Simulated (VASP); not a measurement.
# CdSe (P6_3mc) in VASP: further runs

CdSe is run at these levels: r2SCAN; tasks: single point.

Everything below comes from runs of VASP 6.6.1. Logs are shortened: lines on timing, memory, paths and dates and some standing lists are left out, and cuts for length are marked.

**1. The cell of the first run**

Symmetry: P6_3mc, No. 186, hexagonal system. Conventional cell: a = 4.428 Å, b = 4.428 Å, c = 7.218 Å, α = 90.00°, β = 90.00°, γ = 120.00°. Within 3.6 Å of Cd (site symmetry 3m) lie 4 Se at 2.71 Å. Within 3.6 Å of Se (site symmetry 3m) lie 4 Cd at 2.71 Å.

**2. Single point, r2SCAN, non-collinear spin, zero start, spin-orbit coupling (strain +2.0%)**

File POSCAR:

```
CdSe
1.0
    4.4275381386      0.0000000000      0.0000000000
   -2.2137690693      3.8343605043      0.0000000000
    0.0000000000      0.0000000000      7.2181789021
Cd Se
2 2
Direct
    0.3333333333      0.6666666667     -0.0004760037
    0.6666666667      0.3333333333      0.4995239963
    0.3333333333      0.6666666667      0.3754760037
    0.6666666667      0.3333333333      0.8754760037
```

File INCAR.step1:

```
SYSTEM = CdSe
PREC     = Accurate       ! precision mode
ENCUT    = 550            ! plane-wave cutoff, eV
ISMEAR   = -1             ! smearing method
SIGMA    = 0.02           ! smearing width, eV
LREAL    = .False.        ! projectors in reciprocal space
LASPH    = .True.         ! aspherical terms in the spheres
NELM     = 200            ! most SCF steps
LNONCOLLINEAR= .True.         ! non-collinear magnetism
MAGMOM   = 0 0 0 0 0 0 0 0 0 0 0 0 ! initial moments
LSORBIT  = .True.         ! spin-orbit coupling
GGA_COMPAT= .False.      
NBANDS   = 50             ! bands
GGA      = PE             ! functional
ALGO     = Normal         ! electronic algorithm
EDIFF    = 1E-5           ! SCF threshold, eV
LWAVE    = .True.         ! write WAVECAR
LCHARG   = .False.        ! write CHGCAR
KPAR     = 4
```

File INCAR.step2:

```
SYSTEM = CdSe
PREC     = Accurate       ! precision mode
ENCUT    = 550            ! plane-wave cutoff, eV
EDIFF    = 1E-6           ! SCF threshold, eV
ISMEAR   = -1             ! smearing method
SIGMA    = 0.02           ! smearing width, eV
LREAL    = .False.        ! projectors in reciprocal space
LASPH    = .True.         ! aspherical terms in the spheres
NELM     = 200            ! most SCF steps
ALGO     = Normal         ! electronic algorithm
ISIF     = 2              ! what is computed and relaxed
LWAVE    = .False.        ! write WAVECAR
LCHARG   = .True.         ! write CHGCAR
LNONCOLLINEAR= .True.         ! non-collinear magnetism
MAGMOM   = 0 0 0 0 0 0 0 0 0 0 0 0 ! initial moments
LORBIT   = 11             ! projections on sites
LSORBIT  = .True.         ! spin-orbit coupling
GGA_COMPAT= .False.      
LORBMOM  = .True.       
METAGGA  = R2SCAN         ! meta-GGA
LMIXTAU  = .True.       
LVHAR    = .True.       
NBANDS   = 50             ! bands
ISTART   = 1            
KPAR     = 4
```

File KPOINTS:

```
Automatic mesh
0
Gamma
  12 12 4
  0 0 0
```

Potentials or basis: VASP PAW PBE potentials, release 64 (Cd, Se).

Command:

```console
> cat potpaw_PBE.64/Cd/POTCAR potpaw_PBE.64/Se/POTCAR > POTCAR
> cp INCAR.step1 INCAR
> mpirun -np 4 vasp_ncl > vasp.out
> cp INCAR.step2 INCAR
> mpirun -np 4 vasp_ncl > vasp.out
```

OUTCAR:

```text
SYSTEM = CdSe
   PREC = Accurate
   ENCUT = 550
   EDIFF = 1E-6
   ISMEAR = -1
   LREAL = .False.
   LASPH = .True.
   NELM = 200
   ISIF = 2
   LNONCOLLINEAR = .True.
   LORBIT = 11
   LSORBIT = .True.
   METAGGA = R2SCAN
   ISTART = 1

 ion  position               nearest neighbor table
   1  0.333  0.667  1.000-   4 2.71   4 2.71   4 2.71   3 2.71
   2  0.667  0.333  0.500-   3 2.71   3 2.71   3 2.71   4 2.71
   3  0.333  0.667  0.375-   2 2.71   2 2.71   2 2.71   1 2.71
   4  0.667  0.333  0.875-   1 2.71   1 2.71   1 2.71   2 2.71

  LATTYP: Found a hexagonal cell.
 ALAT       =     4.4275381386
 C/A-ratio  =     1.6302917504

  Lattice vectors:

 A1 = (   4.4275381386,   0.0000000000,   0.0000000000)
 A2 = (  -2.2137690693,   3.8343605043,   0.0000000000)
 A3 = (   0.0000000000,   0.0000000000,   7.2181789021)

Analysis of symmetry for initial positions (statically):
=====================================================================
 Subroutine PRICEL returns:
 Original cell was already a primitive cell.

 Routine SETGRP: Setting up the symmetry group for a
 hexagonal supercell.

 Subroutine GETGRP returns: Found 12 space group operations
 (whereof  6 operations were pure point group operations)
 out of a pool of 24 trial point group operations.

The static configuration has the point symmetry C_3v.
 The point group associated with its full space group is C_6v.

Analysis of symmetry for dynamics (positions and initial velocities):
=====================================================================
 Subroutine PRICEL returns:
 Original cell was already a primitive cell.

 Routine SETGRP: Setting up the symmetry group for a
 hexagonal supercell.

 Subroutine GETGRP returns: Found 12 space group operations
 (whereof  6 operations were pure point group operations)
 out of a pool of 24 trial point group operations.

The dynamic configuration has the point symmetry C_3v.
 The point group associated with its full space group is C_6v.

Analysis of structural, dynamic, and magnetic symmetry:
=====================================================================
 Subroutine PRICEL returns:
 Original cell was already a primitive cell.

 Routine SETGRP: Setting up the symmetry group for a
 hexagonal supercell.

 Subroutine GETGRP returns: Found 12 space group operations
 (whereof  6 operations were pure point group operations)
 out of a pool of 24 trial point group operations.

The overall configuration has the point symmetry C_3v.
 The point group associated with its full space group is C_6v.

 Subroutine INISYM returns: Found 12 space group operations
 (whereof  6 operations are pure point group operations),
 and found     1 'primitive' translations

----------------------------------------------------------------------------------------

                                     Primitive cell

  volume of cell :     122.5414

  direct lattice vectors                    reciprocal lattice vectors
     4.427538139  0.000000000  0.000000000     0.225859150  0.130399841  0.000000000
    -2.213769069  3.834360504  0.000000000     0.000000000  0.260799682  0.000000000
     0.000000000  0.000000000  7.218178902     0.000000000  0.000000000  0.138539099

  length of vectors
     4.427538139  4.427538139  7.218178902     0.260799682  0.260799682  0.138539099

  position of ions in fractional coordinates (direct lattice)
     0.333333333  0.666666667  0.999523996
     0.666666667  0.333333333  0.499523996
     0.333333333  0.666666667  0.375476004
     0.666666667  0.333333333  0.875476004

  ion indices of the primitive-cell ions
   primitive index   ion index
                 1           1
                 2           2
                 3           3
                 4           4

----------------------------------------------------------------------------------------

 KPOINTS: Automatic mesh

Automatic generation of k-mesh.
 Grid dimensions read from file:
 generate k-points for:   12   12    4

 Generating k-lattice:

  Cartesian coordinates                     Fractional coordinates (reciprocal lattice)
     0.018821596  0.010866653  0.000000000     0.083333333  0.000000000  0.000000000
     0.000000000  0.021733307  0.000000000     0.000000000  0.083333333  0.000000000
     0.000000000  0.000000000  0.034634775     0.000000000  0.000000000  0.250000000

  Length of vectors
[... 94 lines left out ...]
 number of electron      36.0000001 magnetization       0.0000000     -0.0000000     -0.0000000

 number of electron      36.0000001 magnetization       0.0000000     -0.0000000      0.0000000

 Free energy of the ion-electron system (eV)
  ---------------------------------------------------
  ext. energy  EPLUGINS =         0.00000000
  ---------------------------------------------------
  free energy    TOTEN  =       -71.87150384 eV

  energy without entropy =      -71.87150384  energy(sigma->0) =      -71.87150384

 E-fermi :   0.5314     XC(G=0):  -9.0181

[... 29 lines left out ...]
  external PRESSURE =     -25.2264517 kB  Pullay stress =       0.0000000 kB

 VOLUME and BASIS-vectors are now :
 -----------------------------------------------------------------------------
  energy-cutoff  :      550.00
  volume of cell :      122.54
      direct lattice vectors                 reciprocal lattice vectors
     4.427538139  0.000000000  0.000000000     0.225859150  0.130399841  0.000000000
    -2.213769069  3.834360504  0.000000000     0.000000000  0.260799682  0.000000000
     0.000000000  0.000000000  7.218178902     0.000000000  0.000000000  0.138539099

 POSITION                                       TOTAL-FORCE (eV/Angst)
 -----------------------------------------------------------------------------------
     -0.00000      2.55624      7.21474        -0.000000      0.000000     -0.003995
      2.21377      1.27812      3.60565        -0.000000      0.000000     -0.003995
     -0.00000      2.55624      2.71025         0.000000     -0.000000      0.003995
      2.21377      1.27812      6.31934        -0.000000      0.000000      0.003995
 -----------------------------------------------------------------------------------
    total drift:                               -0.000000      0.000000      0.002811

  FREE ENERGIE OF THE ION-ELECTRON SYSTEM (eV)
  ---------------------------------------------------
  free  energy   TOTEN  =       -71.8715038369 eV

  energy  without entropy=      -71.8715038369  energy(sigma->0) =      -71.87150384

 orbital moment (x)

 # of ion     p       d       tot
 ----------------------------------------
  1        -0.000  -0.000  -0.000
  2        -0.000   0.000   0.000
  3        -0.000  -0.000  -0.000
  4         0.000   0.000   0.000
 ----------------------------------------
           -0.000  -0.000  -0.000

 orbital moment (y)

 # of ion     p       d       tot
 ----------------------------------------
  1        -0.000  -0.000  -0.000
  2        -0.000   0.000   0.000
  3        -0.000  -0.000  -0.000
  4         0.000   0.000   0.000
 ----------------------------------------
           -0.000  -0.000  -0.000

 orbital moment (z)

 # of ion     p       d       tot
 ----------------------------------------
  1         0.000   0.000   0.000
  2         0.000   0.000   0.000
  3         0.000   0.000   0.000
  4         0.000   0.000   0.000
 ----------------------------------------
            0.000   0.000   0.000

 Spin-Orbit-Coupling matrix elements

 Ion:    1  E_soc:     -0.0534934
 l=   1
     0.0000000    -0.0021791    -0.0022127
    -0.0021791     0.0000000    -0.0021791
    -0.0022127    -0.0021791     0.0000000
 l=   2
     0.0000000    -0.0013406     0.0000000    -0.0013406    -0.0053955
    -0.0013406     0.0000000    -0.0040439    -0.0013302    -0.0013406
     0.0000000    -0.0040439     0.0000000    -0.0040439     0.0000000
    -0.0013406    -0.0013302    -0.0040439     0.0000000    -0.0013406
    -0.0053955    -0.0013406     0.0000000    -0.0013406     0.0000000
 l=   3
     0.0000000     0.0000000     0.0000000     0.0000000     0.0000000     0.0000000     0.0000000
     0.0000000     0.0000000     0.0000000     0.0000000     0.0000000     0.0000000     0.0000000
     0.0000000     0.0000000     0.0000000     0.0000000     0.0000000     0.0000000     0.0000000
     0.0000000     0.0000000     0.0000000     0.0000000     0.0000000     0.0000000     0.0000000
[... 49 lines left out ...]
 l=   2
     0.0000000    -0.0000007     0.0000000    -0.0000007    -0.0000057
    -0.0000007     0.0000000    -0.0000043     0.0000000    -0.0000007
     0.0000000    -0.0000043     0.0000000    -0.0000043     0.0000000
    -0.0000007     0.0000000    -0.0000043     0.0000000    -0.0000007
    -0.0000057    -0.0000007     0.0000000    -0.0000007     0.0000000
 l=   3
     0.0000000     0.0000000     0.0000000     0.0000000     0.0000000     0.0000000     0.0000000
     0.0000000     0.0000000     0.0000000     0.0000000     0.0000000     0.0000000     0.0000000
     0.0000000     0.0000000     0.0000000     0.0000000     0.0000000     0.0000000     0.0000000
     0.0000000     0.0000000     0.0000000     0.0000000     0.0000000     0.0000000     0.0000000
     0.0000000     0.0000000     0.0000000     0.0000000     0.0000000     0.0000000     0.0000000
     0.0000000     0.0000000     0.0000000     0.0000000     0.0000000     0.0000000     0.0000000
     0.0000000     0.0000000     0.0000000     0.0000000     0.0000000     0.0000000     0.0000000

 total charge

# of ion       s       p       d       tot
------------------------------------------
    1        0.407   0.262   9.573  10.242
    2        0.407   0.262   9.573  10.242
    3        1.441   2.412   0.017   3.869
    4        1.441   2.412   0.017   3.869
--------------------------------------------------
tot          3.695   5.349  19.180  28.223

 magnetization (x)

# of ion       s       p       d       tot
------------------------------------------
    1        0.000   0.000   0.000   0.000
    2       -0.000  -0.000   0.000  -0.000
    3        0.000   0.000   0.000   0.000
    4       -0.000   0.000  -0.000  -0.000
--------------------------------------------------
tot         -0.000  -0.000  -0.000  -0.000

 magnetization (y)

# of ion       s       p       d       tot
------------------------------------------
    1       -0.000   0.000   0.000  -0.000
    2        0.000   0.000   0.000   0.000
    3        0.000   0.000   0.000   0.000
    4        0.000   0.000  -0.000   0.000
--------------------------------------------------
tot         -0.000   0.000   0.000  -0.000

 magnetization (z)

# of ion       s       p       d       tot
------------------------------------------
    1        0.000  -0.000  -0.000  -0.000
    2        0.000  -0.000   0.000   0.000
    3       -0.000   0.000  -0.000   0.000
    4        0.000   0.000  -0.000   0.000
--------------------------------------------------
tot          0.000  -0.000  -0.000   0.000
```

Run time: 29 min. Hardware: 4 MPI ranks of Oxide Virtual Turin-like, shared host; peak memory 1.1 GiB.

What came out:

```yaml
Free_energy: -71.8715 eV
Pressure: -2.5 GPa
Largest_force: 0.004 eV/Å
Net_moment: 0.00 μB per cell
Valence_electrons_inside_the_program's_atomic_spheres: Cd 10.24; Se 3.87
```

Forces on the atoms (eV/Å):
```
Cd   0.000  0.000 -0.004
Cd   0.000  0.000 -0.004
Se   0.000  0.000  0.004
Se   0.000  0.000  0.004
```

Moments on the atoms (μB; x, y, z):
```
Cd  0.00 0.00 0.00
Cd  0.00 0.00 0.00
Se  0.00 0.00 0.00
Se  0.00 0.00 0.00
```

Caveat: the cell differs from its parent crystal (strain +2.0%); the PAW data sets were made with another functional, which shifts forces and pressure a little.

**3. Single point, r2SCAN, non-collinear spin, zero start, spin-orbit coupling (strain -1.0%)**

File POSCAR:

```
CdSe
1.0
    4.2973164287      0.0000000000      0.0000000000
   -2.1486582143      3.7215851954      0.0000000000
    0.0000000000      0.0000000000      7.0058795226
Cd Se
2 2
Direct
    0.3333333333      0.6666666667     -0.0004760037
    0.6666666667      0.3333333333      0.4995239963
    0.3333333333      0.6666666667      0.3754760037
    0.6666666667      0.3333333333      0.8754760037
```

File INCAR.step1:

```
SYSTEM = CdSe
PREC = Accurate
ENCUT = 550
ISMEAR = -1
SIGMA = 0.02
LREAL = .FALSE.
LASPH = .TRUE.
NELM = 200
MAGMOM = 0 0 0 0 0 0 0 0 0 0 0 0
LSORBIT = .TRUE.
GGA_COMPAT = .FALSE.
NBANDS = 50
GGA = PE
ALGO = Normal
EDIFF = 1E-5
LWAVE = .TRUE.
LCHARG = .FALSE.
KPAR = 4
```

File INCAR.step2:

```
SYSTEM = CdSe
PREC = Accurate
ENCUT = 550
EDIFF = 1E-6
ISMEAR = -1
SIGMA = 0.02
LREAL = .FALSE.
LASPH = .TRUE.
NELM = 200
ALGO = Normal
ISIF = 2
LWAVE = .FALSE.
LCHARG = .TRUE.
MAGMOM = 0 0 0 0 0 0 0 0 0 0 0 0
LORBIT = 11
LSORBIT = .TRUE.
GGA_COMPAT = .FALSE.
LORBMOM = .TRUE.
METAGGA = R2SCAN
LMIXTAU = .TRUE.
LVHAR = .TRUE.
NBANDS = 50
ISTART = 1
KPAR = 4
```

File KPOINTS:

```
Automatic mesh
0
G
  12 12 4
  0 0 0
```

Potentials or basis: VASP PAW PBE potentials, release 64 (Cd, Se).

Command:

```console
> cat potpaw_PBE.64/Cd/POTCAR potpaw_PBE.64/Se/POTCAR > POTCAR
> cp INCAR.step1 INCAR
> mpirun -np 4 vasp_ncl > vasp.out
> cp INCAR.step2 INCAR
> mpirun -np 4 vasp_ncl > vasp.out
```

Wall time 49 min (4 MPI ranks of Oxide Virtual Turin-like, shared host); peak memory 1.1 GiB.

It converged, with:

| Property | Result |
| --- | --- |
| Free energy | -71.9025 eV |
| Pressure | 1.9 GPa |
| Net moment | 0.00 μB per cell |
| Valence electrons inside the program's atomic spheres | Cd 10.30; Se 3.92 |

Forces in eV/Å, atoms in the order of the input:
```
Cd   0.000  0.000  0.003
Cd   0.000  0.000  0.003
Se   0.000  0.000 -0.003
Se   0.000  0.000 -0.003
```

Moments on the atoms (μB; x, y, z):
```
Cd  0.00 0.00 0.00
Cd  0.00 0.00 0.00
Se  0.00 0.00 0.00
Se  0.00 0.00 0.00
```

Caveat: the cell differs from its parent crystal (strain -1.0%); the PAW data sets were made with another functional, which shifts forces and pressure a little.

**4. Single point, r2SCAN, non-collinear spin, zero start, spin-orbit coupling (strain +4.0%)**

File POSCAR:

```
CdSe
1.0
    4.5143526119      0.0000000000      0.0000000000
   -2.2571763059      3.9095440436      0.0000000000
    0.0000000000      0.0000000000      7.3597118217
Cd Se
2 2
Direct
    0.3333333333      0.6666666667     -0.0006513753
    0.6666666667      0.3333333333      0.4993486247
    0.3333333333      0.6666666667      0.3756513753
    0.6666666667      0.3333333333      0.8756513753
```

File INCAR.step1:

```
ALGO     = Normal         # electronic algorithm
EDIFF    = 1E-5           # SCF threshold, eV
ENCUT    = 550            # plane-wave cutoff, eV
GGA      = PE             # functional
GGA_COMPAT= F            
ISMEAR   = -1             # smearing method
KPAR     = 4            
LASPH    = T              # aspherical terms in the spheres
LCHARG   = F              # write CHGCAR
LREAL    = F              # projectors in reciprocal space
LSORBIT  = T              # spin-orbit coupling
LWAVE    = T              # write WAVECAR
MAGMOM   = 0 0 0 0 0 0 0 0 0 0 0 0 # initial moments
NBANDS   = 50             # bands
NELM     = 200            # most SCF steps
PREC     = Accurate       # precision mode
SIGMA    = 0.02           # smearing width, eV
```

File INCAR.step2:

```
ALGO     = Normal         # electronic algorithm
EDIFF    = 1E-6           # SCF threshold, eV
ENCUT    = 550            # plane-wave cutoff, eV
GGA_COMPAT= F            
ISIF     = 2              # what is computed and relaxed
ISMEAR   = -1             # smearing method
ISTART   = 1            
KPAR     = 4            
LASPH    = T              # aspherical terms in the spheres
LCHARG   = F              # write CHGCAR
LMIXTAU  = T            
LORBIT   = 11             # projections on sites
LORBMOM  = T            
LREAL    = F              # projectors in reciprocal space
LSORBIT  = T              # spin-orbit coupling
LWAVE    = F              # write WAVECAR
MAGMOM   = 0 0 0 0 0 0 0 0 0 0 0 0 # initial moments
METAGGA  = R2SCAN         # meta-GGA
NBANDS   = 50             # bands
NELM     = 200            # most SCF steps
PREC     = Accurate       # precision mode
SIGMA    = 0.02           # smearing width, eV
```

File KPOINTS:

```
k-points
0
Gamma
  12 12 4
```

Command:

```console
> cat potpaw_PBE.64/Cd/POTCAR potpaw_PBE.64/Se/POTCAR > POTCAR
> cp INCAR.step1 INCAR
> mpirun -np 4 vasp_ncl > vasp.out
> cp INCAR.step2 INCAR
> mpirun -np 4 vasp_ncl > vasp.out
```

Run time: 39 min. Hardware: 4 MPI ranks of Oxide Virtual Turin-like, shared host; peak memory 1.2 GiB.

The run converged. Its results:

```yaml
Free_energy: -71.7086 eV
Pressure: -4.5 GPa
Net_moment: 0.00 μB per cell
Valence_electrons_inside_the_program's_atomic_spheres: Cd 10.21; Se 3.84
```

Moments on the atoms (μB; x, y, z):
```
Cd  0.00 0.00 0.00
Cd  0.00 0.00 0.00
Se  0.00 0.00 0.00
Se  0.00 0.00 0.00
```

Caveat: the cell differs from its parent crystal (strain +4.0%); the cell stands under tension; the PAW data sets were made with another functional, which shifts forces and pressure a little.

**5. Overview**

| cell | pressure (GPa) | moment (μB) |
| --- | --- | --- |
| a = 4.428, b = 4.428, c = 7.218 Å, angles 90.0, 90.0, 120.0°, 4 atoms, atomic positions A | -2.5 | 0.00 |
| a = 4.297, b = 4.297, c = 7.006 Å, angles 90.0, 90.0, 120.0°, 4 atoms, atomic positions A | 1.9 | 0.00 |
| a = 4.514, b = 4.514, c = 7.360 Å, angles 90.0, 90.0, 120.0°, 4 atoms, atomic positions B | -4.5 | 0.00 |

Alike in all rows: task single point; level r2SCAN; potentials or basis VASP PAW PBE potentials, release 64 (Cd, Se); spin non-collinear, zero start, SOC; k mesh 12 × 12 × 4; cutoff (eV) 550; smearing fermi-dirac 0.02 eV.

Caveats: the PAW data sets were made with another functional, which shifts forces and pressure a little; the cell stands under tension (at least some runs).

Absolute energies hang on the potentials; compare differences alone.
